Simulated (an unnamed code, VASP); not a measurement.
**MgO in VASP and in the unnamed code**

```
Mg O
1.0
     0.00000    2.08165    2.08165
     2.08165    0.00000    2.08165
     2.08165    2.08165    0.00000
Mg O
1 1
Direct
  0.00000 0.00000 0.00000
  0.50000 0.50000 0.50000
```

Alike in both runs: functional LDA; k mesh 8 × 8 × 8; occupations gaussian, width 0.1 eV; no spin polarisation.

The unnamed code relaxed the structure, and its values are those at the end. VASP's run is a single point on that final structure, the one shown.

|  | VASP | unnamed code |
| --- | --- | --- |
| version | VASP 6.6.1 | unnamed code |
| potentials or method | VASP PAW LDA potentials, release 64 (Mg, O), cutoff 520 eV | scalar-relativistic, plane waves, PAW |
| valence electrons in the cell | 8 | 16 |

|  | VASP | unnamed code | unnamed code less VASP |
| --- | --- | --- | --- |
| gap on the k mesh at the Fermi level (eV) | 5.00 | 5.01 | +0.005 |
| least direct gap on the mesh (eV) | 5.00 | 5.01 | +0.005 |
| pressure (GPa) | -2.2 | -0.3 | +1.86 |

LDA's correlation is that of Perdew and Zunger in VASP and of Perdew and Wang (1992) in the unnamed code. VASP's potentials hold 8 valence electrons a cell and the unnamed code's 16, so a difference there can come from the potentials and not from the codes.

Time and hardware:

|  | VASP | unnamed code |
| --- | --- | --- |
| wall time | not given | 1.5 s |
| run on | 1 core | 4 threads |
| processor | Intel Xeon 8259CL | Intel Xeon Platinum 8375C (Ice Lake) |
| launch command | `mpirun -np 1 vasp_std > vasp.out` | `dft run input.yaml --threads 4 --pin off --max-ram 10240MiB --backend cpu --events-out ev --progress --plain --runs-dir out` |

Each run was timed once on a host shared with other jobs, which can slow it. The unnamed code's time covers its whole relaxation, of 5 steps. The unnamed code was a development build.
